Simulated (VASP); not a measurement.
# V (P6/mmm) in VASP: single point with PBEsol

Aim: the single point of V with PBEsol.

All numbers are computed with VASP 6.6.1; they aren't measurements. Logs are shortened: lines on timing, memory, paths and dates and some standing lists are left out, and cuts for length are marked.

## 1. The cell of the first run

The structure is hexagonal, space group P6/mmm (No. 191). Conventional cell: a = 4.397 Å, b = 4.397 Å, c = 2.351 Å, α = 90.00°, β = 90.00°, γ = 120.00°. Within 3.1 Å of V (site symmetry 6/mmm) lie 14 V at 2.35 to 2.80 Å. Within 3.1 Å of V (site symmetry -6m2) lie 11 V at 2.35 to 2.80 Å.

This isn't the form of V at room conditions, which is bcc.

## 2. Single point, PBEsol, collinear spin, ferromagnetic start

INCAR

```
PREC     = Accurate       # precision mode
ENCUT    = 520            # plane-wave cutoff, eV
EDIFF    = 1E-6           # SCF threshold, eV
ISMEAR   = 0              # smearing method
SIGMA    = 0.1            # smearing width, eV
LREAL    = F              # projectors in reciprocal space
LASPH    = T              # aspherical terms in the spheres
NELM     = 150            # most SCF steps
ALGO     = Fast           # electronic algorithm
ISIF     = 2              # what is computed and relaxed
LWAVE    = F              # write WAVECAR
LCHARG   = F              # write CHGCAR
ISPIN    = 2              # spin polarisation
MAGMOM   = 2 2 2 2 2 2    # initial moments
LORBIT   = 11             # projections on sites
LMAXMIX  = 4              # l up to which the mixer works
GGA      = PS             # functional
NBANDS   = 52             # bands
KPAR     = 4
```

KPOINTS

```
regular mesh
0
Gamma
  12 12 8
```

POSCAR

```
V
1.0
    2.1984422127     -3.8078136099      0.0000000000
   -4.3968844254      0.0000000000      0.0000000000
    0.0000000000      0.0000000000     -4.7017875026
V
6
Direct
    0.0000000000      1.0000000000      0.5000000000
    0.0000000000      1.0000000000      0.0000000000
    0.3333333333      0.6666666667      0.2500000000
    0.3333333333      0.6666666667      0.7500000000
    0.6666666667      0.3333333333      0.2500000000
    0.6666666667      0.3333333333      0.7500000000
```

Potentials or basis: VASP PAW PBE potentials, release 64 (V_sv).

On the command line:

```
> cat potpaw_PBE.64/V_sv/POTCAR > POTCAR
> mpirun -np 4 vasp_std > vasp.out
```

OUTCAR:

```text
PREC = Accurate
   ENCUT = 520
   EDIFF = 1E-6
   ISMEAR = 0
   LREAL = F
   LASPH = T
   NELM = 150
   ISIF = 2
   ISPIN = 2
   LORBIT = 11
   GGA = PS

 ion  position               nearest neighbor table
   1  0.000  0.000  0.500-   2 2.35   2 2.35   4 2.80   5 2.80   6 2.80   3 2.80   5 2.80   6 2.80
                             3 2.80   4 2.80   5 2.80   6 2.80   3 2.80   4 2.80
   2  0.000  0.000  0.000-   1 2.35   1 2.35   4 2.80   5 2.80   6 2.80   3 2.80   5 2.80   6 2.80
                             3 2.80   4 2.80   5 2.80   6 2.80   3 2.80   4 2.80
   3  0.333  0.667  0.250-   4 2.35   4 2.35   5 2.54   5 2.54   5 2.54   1 2.80   2 2.80   2 2.80
                             1 2.80   2 2.80   1 2.80
   4  0.333  0.667  0.750-   3 2.35   3 2.35   6 2.54   6 2.54   6 2.54   1 2.80   2 2.80   2 2.80
                             1 2.80   2 2.80   1 2.80
   5  0.667  0.333  0.250-   6 2.35   6 2.35   3 2.54   3 2.54   3 2.54   1 2.80   2 2.80   1 2.80
                             2 2.80   1 2.80   2 2.80
   6  0.667  0.333  0.750-   5 2.35   5 2.35   4 2.54   4 2.54   4 2.54   1 2.80   2 2.80   1 2.80
                             2 2.80   1 2.80   2 2.80
[... 7 lines left out ...]
 A1 = (   2.1984422127,  -3.8078136099,   0.0000000000)
 A2 = (  -4.3968844254,   0.0000000000,   0.0000000000)
 A3 = (   0.0000000000,   0.0000000000,  -4.7017875026)

Analysis of symmetry for initial positions (statically):
=====================================================================
 Subroutine PRICEL returns following result:

  LATTYP: Found a hexagonal cell.
 ALAT       =     4.3968844254
 C/A-ratio  =     0.5346726281
[... 12 lines left out ...]
 Subroutine GETGRP returns: Found 24 space group operations
 (whereof 24 operations were pure point group operations)
 out of a pool of 24 trial point group operations.

The static configuration has the point symmetry D_6h.

Analysis of symmetry for dynamics (positions and initial velocities):
=====================================================================
 Subroutine PRICEL returns following result:

  LATTYP: Found a hexagonal cell.
 ALAT       =     4.3968844254
 C/A-ratio  =     0.5346726281
[... 12 lines left out ...]
 Subroutine GETGRP returns: Found 24 space group operations
 (whereof 24 operations were pure point group operations)
 out of a pool of 24 trial point group operations.

The dynamic configuration has the point symmetry D_6h.

Analysis of structural, dynamic, and magnetic symmetry:
=====================================================================
 Subroutine PRICEL returns following result:

  LATTYP: Found a hexagonal cell.
 ALAT       =     4.3968844254
 C/A-ratio  =     0.5346726281
[... 12 lines left out ...]
 Subroutine GETGRP returns: Found 24 space group operations
 (whereof 24 operations were pure point group operations)
[... 149 lines left out ...]
  ---------------------------------------------------
  ext. energy  EPLUGINS =         0.00000000
  ---------------------------------------------------
  free energy    TOTEN  =       -57.00114388 eV

  energy without entropy =      -56.96701361  energy(sigma->0) =      -56.98407875

 E-fermi :  10.0791     XC(G=0): -13.1841

 val. band max:       10.0777684793   @ k =   0.4167   0.1667   0.1250
 cond. band min:      10.0794589550   @ k =   0.3333   0.0000   0.5000
 fundamental gap:      0.0016904757
 Fermi energy:        10.0791263979

 spin component 1

 k-point     1 :       0.0000    0.0000    0.0000
  band No.  band energies     occupation
      1     -53.5980      1.00000
      2     -53.4280      1.00000
      3     -53.3770      1.00000
      4     -53.2993      1.00000
      5     -53.2371      1.00000
      6     -53.1408      1.00000
[... 1285 lines left out ...]
     50      12.9107      0.00000
     51      13.0279      0.00000

 [... further k-points ...]

 spin component 2

 k-point     1 :       0.0000    0.0000    0.0000
  band No.  band energies     occupation
      1     -53.5981      1.00000
      2     -53.4279      1.00000
      3     -53.3771      1.00000
      4     -53.2995      1.00000
      5     -53.2369      1.00000
      6     -53.1409      1.00000
[... 1285 lines left out ...]
     50      12.9406      0.00000
     51      13.1882      0.00000

 [... further k-points ...]

 [bands above 51 left out]

------------------------ aborting loop because EDIFF is reached ----------------------------------------

  FORCE on cell =-STRESS in cart. coord.  units (eV):
  Direction    XX          YY          ZZ          XY          YZ          ZX
  --------------------------------------------------------------------------------------
  -------------------------------------------------------------------------------------
  Total        0.0869554      0.0869554      0.2607060     -0.0000000      0.0000000      0.0000000
  in kB        1.7697971      1.7697971      5.3061295     -0.0000000      0.0000000      0.0000000
  external PRESSURE =       2.9485746 kB  Pullay stress =       0.0000000 kB

 VOLUME and BASIS-vectors are now :
 -----------------------------------------------------------------------------
  energy-cutoff  :      520.00
  volume of cell :       78.72
      direct lattice vectors                 reciprocal lattice vectors
     2.198442213 -3.807813610  0.000000000     0.000000000 -0.262617896  0.000000000
    -4.396884425  0.000000000  0.000000000    -0.227433770 -0.131308948  0.000000000
     0.000000000  0.000000000 -4.701787503     0.000000000  0.000000000 -0.212685069

 POSITION                                       TOTAL-FORCE (eV/Angst)
 -----------------------------------------------------------------------------------
      0.00000      0.00000     -2.35089        -0.000000      0.000000     -0.000000
      0.00000      0.00000      0.00000        -0.000000      0.000000     -0.000000
     -2.19844     -1.26927     -1.17545         0.000000      0.000000     -0.000000
     -2.19844     -1.26927     -3.52634         0.000000     -0.000000      0.000000
      0.00000     -2.53854     -1.17545        -0.000000      0.000000     -0.000000
      0.00000     -2.53854     -3.52634        -0.000000      0.000000      0.000000
 -----------------------------------------------------------------------------------
    total drift:                               -0.000000     -0.000000      0.000000

  FREE ENERGIE OF THE ION-ELECTRON SYSTEM (eV)
  ---------------------------------------------------
  free  energy   TOTEN  =       -57.0011438799 eV

  energy  without entropy=      -56.9670136143  energy(sigma->0) =      -56.98407875

 total charge

# of ion       s       p       d       tot
------------------------------------------
    1        2.346   6.248   3.106  11.700
    2        2.346   6.248   3.106  11.700
    3        2.353   6.223   3.182  11.758
    4        2.353   6.223   3.182  11.758
    5        2.353   6.223   3.182  11.758
    6        2.353   6.223   3.182  11.758
--------------------------------------------------
tot         14.106  37.390  18.938  70.433

 magnetization (x)

# of ion       s       p       d       tot
------------------------------------------
    1        0.000   0.000   0.000   0.000
    2        0.000   0.000   0.000   0.000
    3       -0.000  -0.000  -0.000  -0.000
    4       -0.000  -0.000  -0.000  -0.000
    5       -0.000  -0.000  -0.000  -0.000
    6       -0.000  -0.000  -0.000  -0.000
--------------------------------------------------
tot         -0.000   0.000  -0.000  -0.000
```

OSZICAR:

```text
N       E                     dE             d eps       ncg     rms          rms(c)
DAV:   1     0.122401380707E+04    0.12240E+04   -0.44522E+04 19776   0.178E+03
DAV:   2     0.120023279065E+01   -0.12228E+04   -0.11927E+04 19764   0.610E+02
DAV:   3    -0.601131357475E+02   -0.61313E+02   -0.58478E+02 25116   0.155E+02
DAV:   4    -0.616671977521E+02   -0.15541E+01   -0.15359E+01 23900   0.236E+01
DAV:   5    -0.617000234329E+02   -0.32826E-01   -0.32731E-01 23780   0.338E+00    0.534E+01
RMM:   6    -0.561876489643E+02    0.55124E+01   -0.34265E+01 19820   0.348E+01    0.106E+01
RMM:   7    -0.571153312904E+02   -0.92768E+00   -0.69564E+00 21529   0.114E+01    0.113E+01
RMM:   8    -0.571188638303E+02   -0.35325E-02   -0.15922E+00 21894   0.609E+00    0.450E+00
RMM:   9    -0.570266466216E+02    0.92217E-01   -0.40287E-01 22277   0.338E+00    0.232E+00
RMM:  10    -0.570028264363E+02    0.23820E-01   -0.10695E-01 22805   0.188E+00    0.147E+00
RMM:  11    -0.570001832465E+02    0.26432E-02   -0.33864E-02 23743   0.117E+00    0.682E-01
RMM:  12    -0.570008053974E+02   -0.62215E-03   -0.11250E-02 23868   0.570E-01    0.145E-01
RMM:  13    -0.570011436772E+02   -0.33828E-03   -0.31167E-03 26227   0.281E-01    0.613E-02
RMM:  14    -0.570011720444E+02   -0.28367E-04   -0.55666E-04 26935   0.108E-01    0.371E-02
RMM:  15    -0.570011542792E+02    0.17765E-04   -0.67535E-05 25170   0.432E-02    0.246E-02
RMM:  16    -0.570011419778E+02    0.12301E-04   -0.88799E-05 23548   0.490E-02    0.120E-02
RMM:  17    -0.570011433590E+02   -0.13813E-05   -0.13577E-05 20838   0.214E-02    0.148E-03
RMM:  18    -0.570011438799E+02   -0.52083E-06   -0.52340E-06 19461   0.839E-03
   1 F= -.57001144E+02 E0= -.56984079E+02  d E =-.341303E-01  mag=    -0.0001
```

stdout:

```text
POSCAR found type information on POSCAR V
 POSCAR found :  1 types and       6 ions
 scaLAPACK will be used
 -----------------------------------------------------------------------------
|                                                                             |
|                                                                             |
|     You enforced a specific xc type in the INCAR file but a different       |
|     I HOPE YOU KNOW WHAT YOU ARE DOING!                                     |
|                                                                             |
 -----------------------------------------------------------------------------

 LDA part: xc-table for (Slater+PW92), standard interpolation
 POSCAR, INCAR and KPOINTS ok, starting setup
 FFT: planning ... GRIDC
 FFT: planning ... GRID_SOFT
 FFT: planning ... GRID
 WAVECAR not read
 entering main loop
```

Wall time 11 min (4 MPI ranks of Oxide Virtual Turin-like, shared host); peak memory 0.57 GiB.

What came out:

```yaml
Free_energy: -57.0011 eV
Pressure: 0.3 GPa
Band_gap_on_the_k_mesh: zero (filled and empty bands overlap)
Net_moment: 0.00 μB per cell
Valence_electrons_inside_the_program's_atomic_spheres: V 11.70, 11.76 (each value once)
```

Caveat: the moments typed at the start vanished in this run; the PAW data sets were made with another functional, which shifts forces and pressure a little.
